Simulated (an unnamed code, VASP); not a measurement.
**HfH2 in VASP and in the unnamed code**

INCAR

```
SYSTEM = HfH2
ALGO = Normal
EDIFF = 1E-8
ENCUT = 520
ISIF = 2
ISMEAR = -1
LASPH = .TRUE.
LCHARG = .FALSE.
LEFG = .TRUE.
LREAL = .FALSE.
LWAVE = .FALSE.
NBANDS = 13
NELM = 60
PREC = Accurate
SIGMA = 0.05
```

Contents of KPOINTS:

```
k-points
0
G
  11 11 11
  0 0 0
```

File POSCAR:

```
HfH2
1.0
   -1.7307056792      1.7307056792      2.1447997069
    1.7307056792     -1.7307056792      2.1447997069
    1.7307056792      1.7307056792     -2.1447997069
Hf H
1 2
Direct
   -0.0375000000     -0.0125000000     -0.0250000000
    0.2875000000      0.7625000000      0.5250000000
    0.7500000000      0.2500000000      0.5000000000
```

Input for the unnamed code:

```yaml
crystal:
  lattice:
    - [-1.7307056792, 1.7307056792, 2.1447997069]
    - [1.7307056792, -1.7307056792, 2.1447997069]
    - [1.7307056792, 1.7307056792, -2.1447997069]
  atoms:
    - { symbol: Hf, position: [-0.0375, -0.0125, -0.025] }
    - { symbol: H, position: [0.2875, 0.7625, 0.525] }
    - { symbol: H, position: [0.75, 0.25, 0.5] }
kpoints:
  mp_grid: { grid: [11, 11, 11] }
scf:
  occupations: { method: fermi_dirac, width: 0.05 }
hamiltonian:
  xc: lda
  pseudopotentials: { kind: paw }
output:
  forces: true
  stress: true
  eigenvalues: true
  efg: { contact_densities: true }
  populations: true
```

Change from the starting cell: shortest bond scaled by 0.9, PAW files.

Alike in both runs: task electric field gradients; functional LDA; k mesh 11 × 11 × 11; occupations fermi-dirac, width 0.05 eV; no spin polarisation.

```csv
,VASP,unnamed code
version,VASP 6.6.1,unnamed code
potentials or method,"VASP PAW LDA potentials, release 64 (Hf_pv, H)","PAW with the unnamed code's default frozen-core files, scalar-relativistic"
plane-wave cutoff (eV),520,420
valence electrons in the cell,12,28
```

The unnamed code gave:

| Item | Value |
| --- | --- |
| pressure (GPa) | -3.0 |
| traceless stress, the component that is largest in VASP (GPa) | 5.11 |
| rms of the force components (eV/Å) | 0.760 |
| size of Vzz on the site where it differs most (V/Å²) | 68.8 |

**Question.** Estimate VASP's values.

**Answer.** Pressure (GPa): -3.1; traceless stress, the component that is largest in VASP (GPa): 5.16; rms of the force components (eV/Å): 0.770; size of Vzz on the site where it differs most (V/Å²): 60.2.

LDA's correlation is that of Perdew and Zunger in VASP and of Perdew and Wang (1992) in the unnamed code. Atom by atom the forces differ by 0.010 eV/Å (rms over components). VASP's potentials hold 12 valence electrons a cell and the unnamed code's 28, so a difference there can come from the potentials and not from the codes.

Spin-orbit coupling is off throughout.

Time and hardware:

|  | VASP | unnamed code |
| --- | --- | --- |
| wall time | not given | 10 s |
| run on | 1 core | 1 thread |
| processor | Intel Xeon Platinum 8259CL (Skylake/Cascade Lake) | AMD EPYC 9R45 (Zen 5) |
| launch command | `mpirun -np 1 vasp_std > vasp.out` | `dft run input.yaml --threads 1 --pin off --max-ram 3072MiB --backend cpu --events-out ev --progress --plain --runs-dir out` |

Each time is that of a single run on a host shared with other jobs, which can slow it. A time includes anything else that the run computed. The unnamed code was a development build. These times show the scale of the cost.
